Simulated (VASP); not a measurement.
# Al4C in VASP: notebook, part 2 of 2

VASP 6.6.1. Earlier steps stand in the parts before.

## 3. Single point, PBE

Contents of INCAR:

```
SYSTEM = Al4C
PREC = Accurate
ENCUT = 520
EDIFF = 1E-6
ISMEAR = 0
SIGMA = 0.1
LREAL = .FALSE.
LASPH = .TRUE.
NELM = 120
ALGO = Normal
ISIF = 2
LWAVE = .FALSE.
LCHARG = .FALSE.
LDIPOL = .TRUE.
IDIPOL = 3
DIPOL = 0.5 0.5 0.348
GGA = PE
NBANDS = 16
GGA_COMPAT = .FALSE.
NELMDL = -8
```

Contents of KPOINTS:

```
regular mesh
0
G
  9 7 1
  0 0 0
```

Contents of POSCAR:

```
Al4C
1.0
    2.8567582919      0.0000000000      0.0000000000
    0.0000000000      4.0400663209      0.0000000000
    0.0000000000      0.0000000000     19.7432786534
Al C
4 1
Direct
    0.5000000000      0.5000000000      0.2026005949
    0.0000000000      0.0000000000      0.2749482111
    0.5000000000      0.5000000000      0.3495466412
    0.0000000000      0.0000000000      0.4175232897
    0.3333333333      0.1000000000      0.4967761955
```

Potentials or basis: VASP PAW PBE potentials, release 64 (Al, C).

Started as:

```bash
> cat potpaw_PBE.64/Al/POTCAR potpaw_PBE.64/C/POTCAR > POTCAR
> mpirun -np 1 vasp_std > vasp.out
```

OUTCAR:

```text
SYSTEM = Al4C
   PREC = Accurate
   ENCUT = 520
   EDIFF = 1E-6
   ISMEAR = 0
   LREAL = .FALSE.
   LASPH = .TRUE.
   NELM = 120
   ISIF = 2
   GGA = PE
   NELMDL = -8

 ion  position               nearest neighbor table
   1  0.500  0.500  0.203-   2 2.86   2 2.86   2 2.86   2 2.86   3 2.90
   2  0.000  0.000  0.275-   4 2.81   1 2.86   1 2.86   1 2.86   1 2.86   3 2.88   3 2.88   3 2.88
                             3 2.88
   3  0.500  0.500  0.350-   4 2.81   4 2.81   4 2.81   4 2.81   2 2.88   2 2.88   2 2.88   2 2.88
                             1 2.90
   4  0.000  0.000  0.418-   5 1.88   5 2.50   3 2.81   3 2.81   3 2.81   3 2.81   2 2.81
   5  0.333  0.100  0.497-   4 1.88   4 2.50

  LATTYP: Found a simple orthorhombic cell.
 ALAT       =     2.8567582919
 B/A-ratio  =     1.4142135624
 C/A-ratio  =     6.9110777448

  Lattice vectors:

 A1 = (   2.8567582919,   0.0000000000,   0.0000000000)
 A2 = (   0.0000000000,   4.0400663209,   0.0000000000)
 A3 = (   0.0000000000,   0.0000000000,  19.7432786534)

Analysis of symmetry for initial positions (statically):
=====================================================================
[... 192 lines left out ...]
      3      -8.3624      2.00000
      4      -4.8744      2.00000
      5      -3.3191      2.00000
      6      -2.4105      2.00000
[... 433 lines left out ...]
      3      -8.3846      2.00000
      4      -7.0630      2.00000
      5      -5.7794      2.00000
      6      -3.8834      2.00000
[... 8 lines left out ...]
     15       5.8185      0.00000
     16       6.2419      0.00000

 [... further k-points ...]

------------------------ aborting loop because EDIFF is reached ----------------------------------------

 vacuum level on the upper side and lower side of the slab       (xc-potential included)         1.384        -1.417

  FORCE on cell =-STRESS in cart. coord.  units (eV):
  Direction    XX          YY          ZZ          XY          YZ          ZX
  --------------------------------------------------------------------------------------
  -------------------------------------------------------------------------------------
  Total       -2.9816953     -0.2421313     -0.8422182      0.6178171      0.2678732      3.1142021
  in kB      -20.9648892     -1.7024727     -5.9218030      4.3439940      1.8834692     21.8965711
  external PRESSURE =      -9.5297216 kB  Pullay stress =       0.0000000 kB

 VOLUME and BASIS-vectors are now :
 -----------------------------------------------------------------------------
  energy-cutoff  :      520.00
  volume of cell :      227.87
      direct lattice vectors                 reciprocal lattice vectors
     2.856758292  0.000000000  0.000000000     0.350047116  0.000000000  0.000000000
     0.000000000  4.040066321  0.000000000     0.000000000  0.247520689  0.000000000
     0.000000000  0.000000000 19.743278653     0.000000000  0.000000000  0.050650149

 POSITION                                       TOTAL-FORCE (eV/Angst)
 -----------------------------------------------------------------------------------
      1.42838      2.02003      4.00000         0.000517      0.037831      0.291507
      0.00000      0.00000      5.42838        -0.022200      0.001961     -0.143463
      1.42838      2.02003      6.90120        -0.099785     -0.035018      0.003286
      0.00000      0.00000      8.24328        -1.744698     -0.252026     -0.144669
      0.95225      0.40401      9.80799         1.866167      0.247252     -0.006660
 -----------------------------------------------------------------------------------
    total drift:                               -0.000034      0.000004     -0.000091

  FREE ENERGIE OF THE ION-ELECTRON SYSTEM (eV)
  ---------------------------------------------------
  free  energy   TOTEN  =       -18.0984074583 eV

  energy  without entropy=      -18.0914462038  energy(sigma->0) =      -18.09492683

 vacuum level on the upper side and lower side of the slab         5.702         2.773
```

stdout:

```text
POSCAR found type information on POSCAR AlC
 POSCAR found :  2 types and       5 ions
 scaLAPACK will be used
 LDA part: xc-table for (Slater+PW92), standard interpolation
 POSCAR, INCAR and KPOINTS ok, starting setup
 FFT: planning ... GRIDC
 FFT: planning ... GRID_SOFT
 FFT: planning ... GRID
 WAVECAR not read
 entering main loop
```

It took 90 s on 1 thread of Intel Xeon 6975P-C (Granite Rapids), shared host; peak memory 0.35 GiB.

What came out:

```
Free energy            : -18.0984 eV
Largest force          : 1.882 eV/Å
Band gap on the k mesh : zero (band 8 reaches -0.53 eV, above the bottom of band 9 at -1.78 eV)
```

Forces in eV/Å, atoms in the order of the input:
```
Al   0.001  0.038  0.292
Al  -0.022  0.002 -0.143
Al  -0.100 -0.035  0.003
Al  -1.745 -0.252 -0.145
C    1.866  0.247 -0.007
```

## 4. Single point, PBE

Contents of INCAR:

```
PREC = Accurate
ENCUT = 520
EDIFF = 1E-6
ISMEAR = 0
SIGMA = 0.1
LREAL = F
LASPH = T
NELM = 120
ALGO = Normal
ISIF = 2
LWAVE = F
LCHARG = T
LDIPOL = T
IDIPOL = 3
DIPOL = 0.5 0.5 0.337
GGA = PE
LELF = T
LVHAR = T
LVACPOTAV = T
NBANDS = 16
GGA_COMPAT = F
NELMDL = -8
```

Contents of KPOINTS:

```
regular mesh
0
Gamma
  9 7 1
```

POSCAR: that of step 3 with these lines changed.

```diff
@@ -12,2 +12,2 @@
     0.0000000000      0.0000000000      0.4175232897
-    0.3333333333      0.1000000000      0.4967761955
+    0.1666666667      0.4000000000      0.4381425921
```

Started as:

```bash
> cat potpaw_PBE.64/Al/POTCAR potpaw_PBE.64/C/POTCAR > POTCAR
> mpirun -np 1 vasp_std > vasp.out
```

It took 97 s on 1 thread of Intel Xeon 6975P-C (Granite Rapids), shared host; peak memory 0.36 GiB.

The run converged. Its results:

| Property | Result |
| --- | --- |
| Free energy | -19.8007 eV |
| Largest force | 5.309 eV/Å |
| Band gap on the k mesh | zero (band 8 reaches 0.17 eV, above the bottom of band 9 at -1.38 eV) |

Forces in eV/Å, atoms in the order of the input:
```
Al   0.076 -0.107  0.413
Al  -0.149 -0.230 -0.262
Al   0.254  0.219  0.171
Al  -1.088 -5.113 -0.332
C    0.906  5.231  0.010
```

Levels at points of the mesh, in eV from the Fermi level:
```tsv
k point	band 5	band 6	band 7	band 8	band 9	band 10	band 11	band 12
(0.00, 0.00, 0.00)	-2.98	-2.55	-1.25	-0.04	0.58	1.27	1.96	3.20
```

## 5. Single point, PBE

Contents of INCAR:

```
SYSTEM = Al4C
  PREC = Accurate
  ENCUT = 520
  EDIFF = 1E-6
  ISMEAR = 0
  SIGMA = 0.1
  LREAL = .FALSE.
  LASPH = .TRUE.
  NELM = 120
  ALGO = Normal
  ISIF = 2
  LWAVE = .FALSE.
  LCHARG = .TRUE.
  LDIPOL = .TRUE.
  IDIPOL = 3
  DIPOL = 0.5 0.5 0.341
  GGA = PE
  LELF = .TRUE.
  LVHAR = .TRUE.
  LVACPOTAV = .TRUE.
  NBANDS = 16
  GGA_COMPAT = .FALSE.
  NELMDL = -8
```

Contents of KPOINTS:

```
Automatic mesh
0
G
  9 7 1
  0 0 0
```

POSCAR: that of step 4 with these lines changed.

```diff
@@ -12,2 +12,2 @@
     0.0000000000      0.0000000000      0.4175232897
-    0.1666666667      0.4000000000      0.4381425921
+    0.3333333333      0.3000000000      0.4580537347
```

Started as:

```bash
> cat potpaw_PBE.64/Al/POTCAR potpaw_PBE.64/C/POTCAR > POTCAR
> mpirun -np 1 vasp_std > vasp.out
```

Run time: 1.8 min. Hardware: 1 thread of Intel Xeon 6975P-C (Granite Rapids), shared host; peak memory 0.36 GiB.

The run converged. Its results:

* Free energy: -19.0877 eV
* Largest force: 5.109 eV/Å
* Band gap on the k mesh: zero (band 8 reaches -0.57 eV, above the bottom of band 9 at -1.69 eV)

Forces on the atoms (eV/Å):
```
Al  -0.015 -0.058  0.383
Al  -0.072 -0.232 -0.210
Al  -0.301 -0.139  0.745
Al  -3.168 -3.239 -0.933
C    3.556  3.668  0.015
```

Levels at points of the mesh, in eV from the Fermi level:
| k point | band 6 | band 7 | band 8 | band 9 | band 10 | band 11 |
| --- | --- | --- | --- | --- | --- | --- |
| (0.00, 0.00, 0.00) | -2.21 | -0.91 | -0.26 | 0.06 | 1.38 | 2.24 |
